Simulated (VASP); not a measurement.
A run of VASP 6.6.1:

INCAR

```
PREC     = Accurate       # precision mode
ENCUT    = 500            # plane-wave cutoff, eV
EDIFF    = 1E-6           # SCF threshold, eV
ISMEAR   = 0              # smearing method
SIGMA    = 0.05           # smearing width, eV
LREAL    = F              # projectors in reciprocal space
LASPH    = T              # aspherical terms in the spheres
NELM     = 120            # most SCF steps
ALGO     = Normal         # electronic algorithm
ISIF     = 2              # what is computed and relaxed
LWAVE    = F              # write WAVECAR
LCHARG   = F              # write CHGCAR
GGA      = PE             # functional
NBANDS   = 19             # bands
GGA_COMPAT= F
```

KPOINTS

```
regular mesh
0
Gamma
  10 10 10
```

POSCAR

```
BiIr
1.0
    0.0000000000      3.0674769725      3.0674769725
    3.0674769725      0.0000000000      3.0674769725
    3.0674769725      3.0674769725      0.0000000000
Ir Bi
1 1
Direct
    0.0000000000      0.0000000000      0.0000000000
    0.2826000817      0.2173999183      0.2826000817
```

Potentials or basis: VASP PAW PBE potentials, release 64 (Ir, Bi_d).

Command:

```bash
$ cat potpaw_PBE.64/Ir/POTCAR potpaw_PBE.64/Bi_d/POTCAR > POTCAR
$ mpirun -np 1 vasp_std > vasp.out
```

Hardware: 1 thread of Intel(R) Xeon(R) 6975P-C (Granite Rapids), with other jobs on the host.

Task: Estimate the wall time of this run.

Result: Wall time 40 s on 1 thread of Intel(R) Xeon(R) 6975P-C (Granite Rapids), with other jobs on the host, peak memory 0.31 GiB. Counts: scf iterations 12, k points 171.
